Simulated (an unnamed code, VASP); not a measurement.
# One calculation of Sn, two programs

```
Sn
1.0
    -2.89942    2.90080    1.55817
     2.90080   -2.89942    1.55817
     2.89858    2.89858   -1.55564
Sn
2
Direct
  0.00002 0.99998 0.00000
  0.74998 0.25002 0.50000
```

Alike in both runs: task single point; functional LDA; k mesh 11 × 11 × 8; occupations fermi-dirac, width 0.1 eV; no spin polarisation.

```csv
,VASP,unnamed code
version,VASP 6.6.1,unnamed code
potentials or method,"VASP PAW LDA potentials, release 64 (Sn_d), cutoff 520 eV","plane waves (600 eV) with PAW, scalar-relativistic"
valence electrons in the cell,28,28
```

```csv
,VASP,unnamed code,unnamed code less VASP
pressure (GPa),0.0,0.0,-0.04
```

LDA's correlation is that of Perdew and Zunger in VASP and of Perdew and Wang (1992) in the unnamed code.

Time and hardware:

- unnamed code: 6.4 s of wall time on 2 threads of an Intel Xeon 6975P-C (Granite Rapids), started by `dft run input.yaml --threads 2 --pin off --max-ram 5120MiB --backend cpu --events-out ev --progress --plain --runs-dir out`.

Each run was timed once on a host shared with other jobs, which can slow it. A time includes anything else that the run computed. The unnamed code was a development build.
